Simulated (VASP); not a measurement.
# NaCl (Fm-3m) in VASP: notebook

Runs on NaCl. Level: PBEsol. Tasks: relaxation of cell and atoms, single point.

Program: VASP 6.6.1. These are calculated values, not measurements. Logs are shortened: lines on timing, memory, paths and dates and some standing lists are left out, and cuts for length are marked.

### Step 1. The cell of the first run

It takes space group Fm-3m (No. 225, cubic). The conventional cell has a = 4.717 Å, b = 4.717 Å, c = 4.717 Å, α = 90.00°, β = 90.00°, γ = 90.00°. Within 3.1 Å of Na (site symmetry m-3m) lie 6 Cl at 2.36 Å. Cl (site symmetry m-3m) has 6 Na at 2.36 Å within 3.1 Å.

### Step 2. Relaxation of cell and atoms, PBEsol, target pressure 60 GPa, at which the enthalpy is minimised

INCAR reads:

```
SYSTEM = NaCl
ALGO     = Normal         ! electronic algorithm
EDIFF    = 1E-7           ! SCF threshold, eV
EDIFFG   = -0.004         ! ionic threshold
ENCUT    = 500            ! plane-wave cutoff, eV
GGA      = PS             ! functional
GGA_COMPAT= .FALSE.      
IBRION   = 2              ! ionic algorithm
ISIF     = 3              ! what is computed and relaxed
ISMEAR   = 0              ! smearing method
LASPH    = .TRUE.         ! aspherical terms in the spheres
LCHARG   = .FALSE.        ! write CHGCAR
LREAL    = .FALSE.        ! projectors in reciprocal space
LWAVE    = .FALSE.        ! write WAVECAR
NELM     = 120            ! most SCF steps
NELMIN   = 4            
NSW      = 70             ! ionic steps
PREC     = Accurate       ! precision mode
PSTRESS  = 600.0        
SIGMA    = 0.02           ! smearing width, eV
```

KPOINTS reads:

```
k-points
0
G
  12 12 12
  0 0 0
```

POSCAR reads:

```
NaCl
1.0
    0.0000000000      2.3583219396      2.3583219396
    2.3583219396      0.0000000000      2.3583219396
    2.3583219396      2.3583219396      0.0000000000
Na Cl
1 1
Direct
    0.0000000000      0.0000000000      0.0000000000
    0.5000000000      0.5000000000      0.5000000000
```

Potentials or basis: VASP PAW PBE potentials, release 64 (Na_pv, Cl).

Command:

```
cat potpaw_PBE.64/Na_pv/POTCAR potpaw_PBE.64/Cl/POTCAR > POTCAR
mpirun -np 1 vasp_std > vasp.out
```

OUTCAR:

```text
SYSTEM = NaCl
   EDIFF = 1E-7
   EDIFFG = -0.004
   ENCUT = 500
   GGA = PS
   IBRION = 2
   ISIF = 3
   ISMEAR = 0
   LASPH = .TRUE.
   LREAL = .FALSE.
   NELM = 120
   NELMIN = 4
   NSW = 70
   PREC = Accurate
   PSTRESS = 600.0

 ion  position               nearest neighbor table
   1  0.000  0.000  0.000-   2 2.36   2 2.36   2 2.36   2 2.36   2 2.36   2 2.36
   2  0.500  0.500  0.500-   1 2.36   1 2.36   1 2.36   1 2.36   1 2.36   1 2.36

  LATTYP: Found a face centered cubic cell.
 ALAT       =     4.7166438792

  Lattice vectors:

 A1 = (   0.0000000000,   2.3583219396,   2.3583219396)
 A2 = (   2.3583219396,   0.0000000000,   2.3583219396)
 A3 = (   2.3583219396,   2.3583219396,   0.0000000000)

Analysis of symmetry for initial positions (statically):
=====================================================================
 Subroutine PRICEL returns:
 Original cell was already a primitive cell.

 Routine SETGRP: Setting up the symmetry group for a
 face centered cubic supercell.

 Subroutine GETGRP returns: Found 48 space group operations
 (whereof 48 operations were pure point group operations)
 out of a pool of 48 trial point group operations.

The static configuration has the point symmetry O_h .

Analysis of symmetry for dynamics (positions and initial velocities):
=====================================================================
 Subroutine PRICEL returns:
 Original cell was already a primitive cell.

 Routine SETGRP: Setting up the symmetry group for a
 face centered cubic supercell.

 Subroutine GETGRP returns: Found 48 space group operations
 (whereof 48 operations were pure point group operations)
 out of a pool of 48 trial point group operations.

The dynamic configuration has the point symmetry O_h .

 Subroutine INISYM returns: Found 48 space group operations
 (whereof 48 operations are pure point group operations),
 and found     1 'primitive' translations

----------------------------------------------------------------------------------------

                                     Primitive cell

  volume of cell :      26.2325

  direct lattice vectors                    reciprocal lattice vectors
     0.000000000  2.358321940  2.358321940    -0.212015159  0.212015159  0.212015159
     2.358321940  0.000000000  2.358321940     0.212015159 -0.212015159  0.212015159
     2.358321940  2.358321940  0.000000000     0.212015159  0.212015159 -0.212015159

  length of vectors
[... 98 lines left out ...]
   EFERMI_NEDOS =   21; number of points for ismear=-14 and -15
   IALGO  =     38    algorithm
   IMIX   =      4    mixing-type and parameters
     AMIX     =   0.40;   BMIX     =  1.00
     AMIX_MAG =   1.60;   BMIX_MAG =  1.00
  volume/ion in A,a.u.               =      13.12        88.51
  Fermi-wavevector in a.u.,A,eV,Ry     =   1.327917  2.509400 23.992035  1.763365
  Thomas-Fermi vector in A             =   2.457194
   LORBIT       =      0    0 simple, 1 ext, 2 COOP (PROOUT), +10 PAW based schemes
   GGA     = PS    functional components
   LHFCALC =     F    Hartree Fock is set to
   AEXX    =    0.0000 exact exchange contribution
   IVDW    =     0    specifies the selected vdW correction
   LEPSILON=     F    determine dielectric tensor
   LRPA    =     F    only Hartree local field effects (RPA)
 conjugate gradient relaxation of ions
 non-spin polarized calculation
 Gauss-broadening in eV      SIGMA  =   0.02
  energy-cutoff  :      500.00
  volume of cell :       26.23
 maximum number of plane-waves:       684
   NGX = 13   NGY = 13   NGZ = 13

--------------------------------------- Ionic step        1  -------------------------------------------

 number of electron      14.0000009 magnetization

 Free energy of the ion-electron system (eV)
  ---------------------------------------------------
  ext. energy  EPLUGINS =         0.00000000
  ---------------------------------------------------
  free energy    TOTEN  =        -5.44247069 eV

  energy without entropy =       -5.44247069  energy(sigma->0) =       -5.44247069

------------------------ aborting loop because EDIFF is reached ----------------------------------------

  FORCE on cell =-STRESS in cart. coord.  units (eV):
  Direction    XX          YY          ZZ          XY          YZ          ZX
  --------------------------------------------------------------------------------------
  -------------------------------------------------------------------------------------
  Total        7.4763972      7.4763972      7.4763972     -0.0000000     -0.0000000      0.0000000
  in kB      456.6292006    456.6292006    456.6292006     -0.0000000     -0.0000000      0.0000000
  external PRESSURE =    -143.3707994 kB  Pullay stress =     600.0000000 kB
[... 101 lines left out ...]
--------------------------------------- Ionic step        4  -------------------------------------------

 number of electron      13.9999997 magnetization

 Free energy of the ion-electron system (eV)
  ---------------------------------------------------
  ext. energy  EPLUGINS =         0.00000000
  ---------------------------------------------------
  free energy    TOTEN  =        -4.90157604 eV

  energy without entropy =       -4.90157604  energy(sigma->0) =       -4.90157604

 E-fermi :   4.6447     XC(G=0): -11.2608

 val. band max:        4.5603466067   @ k =   0.0000   0.0000   0.0000
 cond. band min:      10.7952900393   @ k =   0.5000   0.5000   0.0000
 fundamental gap:      6.2349434325
 Fermi energy:         4.6447394459

 k-point     1 :       0.0000    0.0000    0.0000
  band No.  band energies     occupation
      1     -16.0095      2.00000
      2     -16.0095      2.00000
      3     -16.0095      2.00000
      4     -10.5773      2.00000
      5       4.5603      2.00000
      6       4.5603      2.00000
      7       4.5603      2.00000
      8      13.0767      0.00000
      9      15.3540      0.00000
     10      15.3540      0.00000
     11      15.3540      0.00000
[... 309 lines left out ...]
 k-point    24 :      -0.4167    0.1667    0.0000
  band No.  band energies     occupation
      1     -16.3767      2.00000
      2     -16.0798      2.00000
      3     -16.0369      2.00000
      4      -8.7386      2.00000
      5       0.2103      2.00000
      6       2.7654      2.00000
      7       3.5096      2.00000
      8      13.3276      0.00000
      9      15.6238      0.00000
     10      17.3553      0.00000
     11      18.8323      0.00000

 [... further k-points ...]

------------------------ aborting loop because EDIFF is reached ----------------------------------------

  FORCE on cell =-STRESS in cart. coord.  units (eV):
  Direction    XX          YY          ZZ          XY          YZ          ZX
  --------------------------------------------------------------------------------------
  -------------------------------------------------------------------------------------
  Total        9.2005172      9.2005172      9.2005172      0.0000000     -0.0000000     -0.0000000
  in kB      599.6825253    599.6825253    599.6825253      0.0000000     -0.0000000     -0.0000000
  external PRESSURE =      -0.3174747 kB  Pullay stress =     600.0000000 kB
[... 21 lines left out ...]
  energy  without entropy=       -4.9015760375  energy(sigma->0) =       -4.90157604

  enthalpy is  TOTEN    =         4.3038119882 eV   P V=        9.2053880258

 reached required accuracy - stopping structural energy minimisation
```

Wall time 40 s (1 thread of Intel Xeon 8481C, shared host); peak memory 0.14 GiB.

What came out:

| Item | Value |
| --- | --- |
| Free energy | -4.9016 eV |
| Relaxed volume | 12.29 Å³/atom |
| Relaxed cell | a = 3.264 Å, b = 3.264 Å, c = 3.264 Å, α = 60.00°, β = 60.00°, γ = 60.00° |
| Space group after relaxing (to 0.1 Å) | Fm-3m (No. 225) |
| Energy change on relaxing (the run minimises the enthalpy) | +270.4 meV/atom |
| Ionic steps | 4 |
| Pressure after relaxing | 60.0 GPa |
| Band gap on the k mesh | 6.24 eV (least direct gap 7.72 eV) |

Step by step:
| step | energy change (eV) | largest force (eV/Å) | pressure (GPa) | volume (Å³) |
| --- | --- | --- | --- | --- |
| 1 | 0.0000 | 0.0000 | 45.66 | 26.23 |
| 2 | 1.7348 | 0.0000 | 92.12 | 22.02 |
| 3 | 0.5234 | 0.0000 | 59.49 | 24.63 |
| 4 | 0.5409 | 0.0000 | 59.97 | 24.58 |

Final structure:
```xyz
2
Lattice="0.0000 2.3078 2.3078 2.3078 0.0000 2.3078 2.3078 2.3078 0.0000" Properties=species:S:1:pos:R:3 pbc="T T T"
Na    4.6155    4.6155    4.6155
Cl    2.3078    2.3078    2.3078
```

Caveat: the cell is relaxed towards a set pressure, so the run minimises the enthalpy, not the energy; the PAW data sets were made with another functional, which shifts forces and pressure a little. A k mesh can miss the band edges.

### Step 3. Single point, PBEsol

This run uses another cell than the first one, of 18.33 Å³/atom.

INCAR reads:

```
SYSTEM = NaCl
PREC     = Accurate       ! precision mode
ENCUT    = 500            ! plane-wave cutoff, eV
EDIFF    = 1E-6           ! SCF threshold, eV
ISMEAR   = 0              ! smearing method
SIGMA    = 0.02           ! smearing width, eV
LREAL    = .False.        ! projectors in reciprocal space
LASPH    = .True.         ! aspherical terms in the spheres
NELM     = 120            ! most SCF steps
ALGO     = Normal         ! electronic algorithm
ISIF     = 2              ! what is computed and relaxed
LWAVE    = .False.        ! write WAVECAR
LCHARG   = .False.        ! write CHGCAR
GGA      = PS             ! functional
NBANDS   = 14             ! bands
GGA_COMPAT= .False.
```

KPOINTS reads:

```
Automatic mesh
0
Gamma
  12 12 12
  0 0 0
```

POSCAR reads:

```
NaCl
1.0
    0.0000000000      2.6364993312      2.6364993312
    2.6364993312      0.0000000000      2.6364993312
    2.6364993312      2.6364993312      0.0000000000
Na Cl
1 1
Direct
    0.0000000000      0.0000000000      0.0000000000
    0.5000000000      0.5000000000      0.5000000000
```

Potentials or basis: VASP PAW PBE potentials, release 64 (Na_pv, Cl).

Command:

```
cat potpaw_PBE.64/Na_pv/POTCAR potpaw_PBE.64/Cl/POTCAR > POTCAR
mpirun -np 1 vasp_std > vasp.out
```

Wall time 49 s (1 thread of Intel Xeon (Emerald Rapids), shared host); peak memory 0.17 GiB.

Results (log left out):

```yaml
Free_energy: -6.8555 eV
Pressure: 7.3 GPa
Band_gap_on_the_k_mesh: 5.79 eV
```

Levels at points of the mesh, in eV from the valence-band top:
```tsv
k point	band 4	band 5	band 6	band 7	band 8	band 9	band 10	band 11
(0.00, 0.00, 0.00)	-13.21	0.00	0.00	0.00	5.79	11.12	11.12	11.12
(0.50, 0.00, 0.00)	-12.58	-2.69	-0.41	-0.41	7.38	11.30	11.30	12.21
(0.50, 0.50, 0.00)	-12.53	-2.32	-0.84	-0.84	7.60	7.98	12.65	15.97
```

Caveat: the cell stands under pressure; the PAW data sets were made with another functional, which shifts forces and pressure a little. A k mesh can miss the band edges.
